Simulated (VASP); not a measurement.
# TePt (R-3m) in VASP: a series of runs

The runs below take TePt through single point, with PBEsol+D3(BJ).

All numbers are computed with VASP 6.6.1; they aren't measurements. Logs are shortened: lines on timing, memory, paths and dates and some standing lists are left out, and cuts for length are marked.

**1. The cell of the first run**

Symmetry: R-3m, No. 166, trigonal system. The conventional cell has a = 3.963 Å, b = 3.963 Å, c = 19.983 Å, α = 90.00°, β = 90.00°, γ = 120.00°. Within 3.4 Å of Te (site symmetry 3m) lie 3 Pt at 2.59 Å. Within 3.4 Å of Pt (site symmetry 3m) lie 3 Te at 2.59 Å and 3 Pt at 2.72 Å.

**2. Single point, PBEsol+D3(BJ)**

INCAR

```
SYSTEM = TePt
ALGO     = Normal         ! electronic algorithm
EDIFF    = 1E-6           ! SCF threshold, eV
ENCUT    = 500            ! plane-wave cutoff, eV
GGA      = PS             ! functional
GGA_COMPAT= .False.      
ISIF     = 2              ! what is computed and relaxed
ISMEAR   = 0              ! smearing method
IVDW     = 12             ! dispersion correction
LASPH    = .True.         ! aspherical terms in the spheres
LCHARG   = .False.        ! write CHGCAR
LREAL    = .False.        ! projectors in reciprocal space
LWAVE    = .False.        ! write WAVECAR
NBANDS   = 24             ! bands
NELM     = 120            ! most SCF steps
PREC     = Accurate       ! precision mode
SIGMA    = 0.1            ! smearing width, eV
```

KPOINTS

```
k-points
0
Gamma
  6 6 6
  0 0 0
```

POSCAR

```
TePt
1.0
    1.9815661262      1.1440577364      6.6610334788
   -1.9815661262      1.1440577364      6.6610334788
    0.0000000000     -2.2881154728      6.6610334788
Te Pt
2 2
Direct
    0.5980000000      0.5980000000      0.5980000000
    0.4020000000      0.4020000000      0.4020000000
    0.8703333333      0.8703333333      0.8703333333
    0.1296666667      0.1296666667      0.1296666667
```

Potentials or basis: VASP PAW PBE potentials, release 64 (Te, Pt).

Command:

```bash
cat potpaw_PBE.64/Te/POTCAR potpaw_PBE.64/Pt/POTCAR > POTCAR
mpirun -np 1 vasp_std > vasp.out
```

OUTCAR:

```text
SYSTEM = TePt
   EDIFF = 1E-6
   ENCUT = 500
   GGA = PS
   ISIF = 2
   ISMEAR = 0
   IVDW = 12
   LASPH = .True.
   LREAL = .False.
   NELM = 120
   PREC = Accurate
 IVDW          = 12

 ion  position               nearest neighbor table
   1  0.598  0.598  0.598-   3 2.59   3 2.59   3 2.59   4 3.54   4 3.54   4 3.54   2 3.57   2 3.57
                             2 3.57
   2  0.402  0.402  0.402-   4 2.59   4 2.59   4 2.59   3 3.54   3 3.54   3 3.54   1 3.57   1 3.57
                             1 3.57
   3  0.870  0.870  0.870-   1 2.59   1 2.59   1 2.59   4 2.72   4 2.72   4 2.72   2 3.54   2 3.54
                             2 3.54
   4  0.130  0.130  0.130-   2 2.59   2 2.59   2 2.59   3 2.72   3 2.72   3 2.72   1 3.54   1 3.54
                             1 3.54

  LATTYP: Found a trigonal (rhomboedric) cell.
 ALAT       =     7.0430703122
 COS(alpha) =     0.8416846276

  Lattice vectors:

 A1 = (   1.9815661262,   1.1440577364,   6.6610334788)
 A2 = (  -1.9815661262,   1.1440577364,   6.6610334788)
 A3 = (   0.0000000000,  -2.2881154728,   6.6610334788)

Analysis of symmetry for initial positions (statically):
=====================================================================
 Subroutine PRICEL returns:
 Original cell was already a primitive cell.

 Routine SETGRP: Setting up the symmetry group for a
 trigonal (rhombohedral) supercell.

 Subroutine GETGRP returns: Found 12 space group operations
 (whereof 12 operations were pure point group operations)
 out of a pool of 12 trial point group operations.

The static configuration has the point symmetry D_3d.

Analysis of symmetry for dynamics (positions and initial velocities):
=====================================================================
 Subroutine PRICEL returns:
 Original cell was already a primitive cell.

 Routine SETGRP: Setting up the symmetry group for a
 trigonal (rhombohedral) supercell.

 Subroutine GETGRP returns: Found 12 space group operations
 (whereof 12 operations were pure point group operations)
 out of a pool of 12 trial point group operations.

The dynamic configuration has the point symmetry D_3d.

 Subroutine INISYM returns: Found 12 space group operations
 (whereof 12 operations are pure point group operations),
 and found     1 'primitive' translations

----------------------------------------------------------------------------------------

                                     Primitive cell

  volume of cell :      90.6044

  direct lattice vectors                    reciprocal lattice vectors
     1.981566126  1.144057736  6.661033479     0.252325670  0.145680293  0.050042285
    -1.981566126  1.144057736  6.661033479    -0.252325670  0.145680293  0.050042285
     0.000000000 -2.288115473  6.661033479     0.000000000 -0.291360587  0.050042285

  length of vectors
     7.043070312  7.043070312  7.043070312     0.295626829  0.295626829  0.295626829

  position of ions in fractional coordinates (direct lattice)
     0.598000000  0.598000000  0.598000000
     0.402000000  0.402000000  0.402000000
     0.870333333  0.870333333  0.870333333
     0.129666667  0.129666667  0.129666667

  ion indices of the primitive-cell ions
   primitive index   ion index
                 1           1
                 2           2
                 3           3
                 4           4

----------------------------------------------------------------------------------------

 KPOINTS: k-points

Automatic generation of k-mesh.
 Grid dimensions read from file:
 generate k-points for:    6    6    6

 Generating k-lattice:

  Cartesian coordinates                     Fractional coordinates (reciprocal lattice)
     0.042054278  0.024280049  0.008340381     0.166666667 -0.000000000  0.000000000
    -0.042054278  0.024280049  0.008340381    -0.000000000  0.166666667  0.000000000
     0.000000000 -0.048560098  0.008340381     0.000000000  0.000000000  0.166666667

  Length of vectors
     0.049271138  0.049271138  0.049271138

  Shift w.r.t. Gamma in fractional coordinates (k-lattice)
     0.000000000  0.000000000  0.000000000

 Subroutine IBZKPT returns following result:
 ===========================================

 Found     32 irreducible k-points:

 Following reciprocal coordinates:
            Coordinates               Weight
  0.000000  0.000000  0.000000      1.000000
  0.166667  0.000000  0.000000      6.000000
  0.333333 -0.000000  0.000000      6.000000
  0.500000 -0.000000  0.000000      3.000000
  0.166667  0.166667 -0.000000      6.000000
  0.333333  0.166667  0.000000     12.000000
[... 16 lines left out ...]
  0.500000  0.500000  0.166667      6.000000
 -0.333333  0.500000  0.166667     12.000000
 [... further k-points ...]
   k-points           NKPTS =     32   k-points in BZ     NKDIM =     32   number of bands    NBANDS=     24
   number of dos      NEDOS =    301   number of ions     NIONS =      4
   total plane-waves  NPLWV = 157464
   dimension x,y,z NGX =    54 NGY =   54 NGZ =   54
   dimension x,y,z NGXF=   108 NGYF=  108 NGZF=  108
   ions per type =               2   2
   NGX,Y,Z   is equivalent  to a cutoff of  12.75, 12.75, 12.75 a.u.
   NGXF,Y,Z  is equivalent  to a cutoff of  25.49, 25.49, 25.49 a.u.
 SYSTEM =  TePt
   PREC   = accura    normal or accurate (medium, high low for compatibility)
   ISTART =      0    job   : 0-new  1-cont  2-samecut
   ICHARG =      2    charge: 1-file 2-atom 10-const
   ISPIN  =      1    spin polarized calculation?
   LNONCOLLINEAR =      F non collinear calculations
   LSORBIT =      F    spin-orbit coupling
   LASPH  =      T    aspherical Exc in radial PAW
   ENCUT  =  500.0 eV  36.75 Ry    6.06 a.u.  12.84 12.84 12.84*2*pi/ulx,y,z
   NELM   =    120;   NELMIN=  2; NELMDL= -5     # of ELM steps
   EDIFF  = 0.1E-05   stopping-criterion for ELM
   LREAL  =      F    real-space projection
   EDIFFG = 0.1E-04   stopping-criterion for IOM
   NSW    =      0    number of steps for IOM
   IBRION =     -1    ionic relax: 0-MD 1-quasi-New 2-CG
   NFREE  =      0    steps in history (QN), initial steepest desc. (CG)
   ISIF   =      2    stress and relaxation
   ISYM   =      2    0-nonsym 1-usesym 2-fastsym
   POTIM  = 0.5000    time-step for ionic-motion
   TEBEG  =    0.0;   TEEND  =   0.0 temperature during run
   PSTRESS=    0.0 pullay stress
   NELECT =      32.0000    total number of electrons
   NUPDOWN=      -1.0000    fix difference up-down
   EMIN   =  10.00;   EMAX   =-10.00  energy-range for DOS
   EFERMI =   0.00;   METHOD = LEGACY
   ISMEAR =     0;   SIGMA  =   0.10  broadening in eV -4-tet -1-fermi 0-gaus
   EFERMI_NEDOS =   21; number of points for ismear=-14 and -15
   IALGO  =     38    algorithm
   IMIX   =      4    mixing-type and parameters
     AMIX     =   0.40;   BMIX     =  1.00
     AMIX_MAG =   1.60;   BMIX_MAG =  1.00
  volume/ion in A,a.u.               =      22.65       152.86
  Fermi-wavevector in a.u.,A,eV,Ry     =   1.157200  2.186791 18.219718  1.339111
  Thomas-Fermi vector in A             =   2.293813
   LORBIT       =      0    0 simple, 1 ext, 2 COOP (PROOUT), +10 PAW based schemes
   GGA     = PS    functional components
   LHFCALC =     F    Hartree Fock is set to
   AEXX    =    0.0000 exact exchange contribution
   IVDW    =    12    specifies the selected vdW correction
   LEPSILON=     F    determine dielectric tensor
   LRPA    =     F    only Hartree local field effects (RPA)
 non-spin polarized calculation
 Gauss-broadening in eV      SIGMA  =   0.10
  energy-cutoff  :      500.00
  volume of cell :       90.60
 maximum number of plane-waves:      2316
 NGX is ok and might be reduce to    54

 number of electron      32.0000000 magnetization

 Free energy of the ion-electron system (eV)
  ---------------------------------------------------
  ext. energy  EPLUGINS =         0.00000000
  ---------------------------------------------------
  free energy    TOTEN  =       -22.35377051 eV

  energy without entropy =      -22.33829882  energy(sigma->0) =      -22.34603467

 E-fermi :   8.2920     XC(G=0): -11.0416

 val. band max:        8.2404881914   @ k =   0.5000   0.1667   0.1667
 cond. band min:       8.2943683481   @ k =   0.3333   0.1667   0.0000
 fundamental gap:      0.0538801567
 Fermi energy:         8.2920296634

 k-point     1 :       0.0000    0.0000    0.0000
  band No.  band energies     occupation
      1      -5.0699      2.00000
      2      -3.5179      2.00000
      3       1.4567      2.00000
      4       2.7779      2.00000
      5       2.7779      2.00000
      6       3.4579      2.00000
[... 16 lines left out ...]
     23      14.6003      0.00000
     24      16.1467      0.00000

 k-point     2 :       0.1667    0.0000    0.0000
  band No.  band energies     occupation
      1      -4.7902      2.00000
      2      -3.4178      2.00000
      3       1.7249      2.00000
      4       2.8110      2.00000
      5       2.8461      2.00000
      6       3.1811      2.00000
[... 16 lines left out ...]
     23      15.2899      0.00000
     24      15.4638      0.00000

 k-point     3 :       0.3333   -0.0000    0.0000
  band No.  band energies     occupation
      1      -4.1178      2.00000
      2      -3.1841      2.00000
      3       1.8251      2.00000
      4       2.1538      2.00000
      5       3.0976      2.00000
      6       3.7927      2.00000
[... 16 lines left out ...]
     23      16.3071      0.00000
     24      16.9059      0.00000
[... 514 lines left out ...]
 k-point    23 :       0.5000    0.5000    0.1667
  band No.  band energies     occupation
      1      -3.8440      2.00000
      2      -3.5542      2.00000
      3       1.9156      2.00000
      4       2.8017      2.00000
      5       3.0577      2.00000
      6       3.1519      2.00000
[... 16 lines left out ...]
     23      14.8928      0.00000
     24      15.6257      0.00000

 k-point    24 :      -0.3333    0.5000    0.1667
  band No.  band energies     occupation
      1      -3.4478      2.00000
      2      -3.3725      2.00000
      3       1.8988      2.00000
      4       2.6349      2.00000
      5       3.3049      2.00000
      6       3.3840      2.00000
[... 16 lines left out ...]
     23      15.4295      0.00000
     24      17.2075      0.00000

 [... further k-points ...]

------------------------ aborting loop because EDIFF is reached ----------------------------------------

 Edisp (eV)   -2.19851

 E8    (eV) :    -1.4955

  FORCE on cell =-STRESS in cart. coord.  units (eV):
  Direction    XX          YY          ZZ          XY          YZ          ZX
  --------------------------------------------------------------------------------------
  -------------------------------------------------------------------------------------
  Total      -2.38735    -2.38735    -2.60168     0.00000     0.00000     0.00000
  in kB     -42.21599   -42.21599   -46.00606     0.00000     0.00000     0.00000
  external pressure =      -43.48 kB  Pullay stress =        0.00 kB

 VOLUME and BASIS-vectors are now :
 -----------------------------------------------------------------------------
  energy-cutoff  :      500.00
  volume of cell :       90.60
      direct lattice vectors                 reciprocal lattice vectors
     1.981566126  1.144057736  6.661033479     0.252325670  0.145680293  0.050042285
    -1.981566126  1.144057736  6.661033479    -0.252325670  0.145680293  0.050042285
     0.000000000 -2.288115473  6.661033479     0.000000000 -0.291360587  0.050042285

 POSITION                                       TOTAL-FORCE (eV/Angst)
 -----------------------------------------------------------------------------------
      0.00000      0.00000     11.94989         0.000000      0.000000      0.027483
      0.00000      0.00000      8.03321         0.000000      0.000000     -0.027483
      0.00000      0.00000     17.39196         0.000000     -0.000000     -0.222657
      0.00000      0.00000      2.59114         0.000000      0.000000      0.222657
 -----------------------------------------------------------------------------------
    total drift:                                0.000000     -0.000000      0.000000

  FREE ENERGIE OF THE ION-ELECTRON SYSTEM (eV)
  ---------------------------------------------------
  free  energy   TOTEN  =       -24.5522814352 eV

  energy  without entropy=      -24.5368097471  energy(sigma->0) =      -24.54454559
```

It took 4.6 min on 1 thread of Intel Xeon 8259CL, shared host; peak memory 0.38 GiB.

Results:

- Free energy: -24.5523 eV
- Pressure: -4.3 GPa
- Largest force: 0.223 eV/Å
- Band gap on the k mesh: zero (bands 16 and 17 overlap by 2.41 eV)
- Dispersion energy per atom: -0.550 eV

Forces on the atoms (eV/Å):
```
Te   0.000  0.000  0.027
Te   0.000  0.000 -0.027
Pt   0.000  0.000 -0.223
Pt   0.000  0.000  0.223
```

Caveat: the cell stands under tension; the PAW data sets were made with another functional, which shifts forces and pressure a little; spin-orbit coupling is left out, which moves the levels of the heavy elements.

**3. Single point, PBEsol+D3(BJ)**

INCAR

```
PREC = Accurate ; ENCUT = 500
EDIFF = 1E-6 ; ISMEAR = 0
SIGMA = 0.1 ; LREAL = False
LASPH = True ; NELM = 120
ALGO = Normal ; ISIF = 2
LWAVE = False ; LCHARG = False
GGA = PS ; IVDW = 12
NBANDS = 24 ; GGA_COMPAT = False
```

KPOINTS

```
Automatic mesh
0
Gamma
  12 12 12
```

POSCAR is that of step 2.

Potentials or basis: VASP PAW PBE potentials, release 64 (Te, Pt).

Command:

```bash
cat potpaw_PBE.64/Te/POTCAR potpaw_PBE.64/Pt/POTCAR > POTCAR
mpirun -np 1 vasp_std > vasp.out
```

Wall time 24 min (1 thread of Intel Xeon 8259CL, shared host); peak memory 0.61 GiB.

The run converged. Its results:

```
Free energy                : -24.5587 eV
Pressure                   : -4.4 GPa
Largest force              : 0.196 eV/Å
Band gap on the k mesh     : zero (bands 16 and 17 overlap by 2.62 eV)
Dispersion energy per atom : -0.550 eV
```

Forces in eV/Å, atoms in the order of the input:
```
Te   0.000  0.000  0.067
Te   0.000  0.000 -0.067
Pt   0.000  0.000 -0.196
Pt   0.000  0.000  0.196
```

Stress tensor (GPa, compression positive):
```
-4.34  0.00  0.00
 0.00 -4.34  0.00
 0.00  0.00 -4.62
```

Levels at points of the mesh, in eV from the Fermi level:
| k point | band 12 | band 13 | band 14 | band 15 | band 16 | band 17 | band 18 | band 19 | band 20 | band 21 |
| --- | --- | --- | --- | --- | --- | --- | --- | --- | --- | --- |
| (0.00, 0.00, 0.00) | -1.96 | -1.72 | 0.72 | 0.72 | 0.90 | 1.28 | 2.89 | 2.89 | 4.58 | 6.04 |
| (0.50, 0.00, 0.00) | -2.53 | -2.49 | -1.96 | -1.84 | -1.03 | 0.34 | 1.38 | 1.99 | 3.79 | 4.82 |
| (0.50, 0.50, 0.00) | -2.49 | -2.47 | -1.80 | -1.72 | -1.30 | -1.13 | 2.56 | 3.83 | 4.77 | 5.49 |
| (0.50, 0.50, 0.50) | -1.94 | -1.67 | -1.59 | 1.28 | 1.28 | 1.99 | 1.99 | 3.54 | 4.54 | 4.76 |

Caveat: the cell stands under tension; the PAW data sets were made with another functional, which shifts forces and pressure a little; spin-orbit coupling is left out, which moves the levels of the heavy elements.

The gap in the log of VASP goes by the Fermi energy; the results here count the filled bands.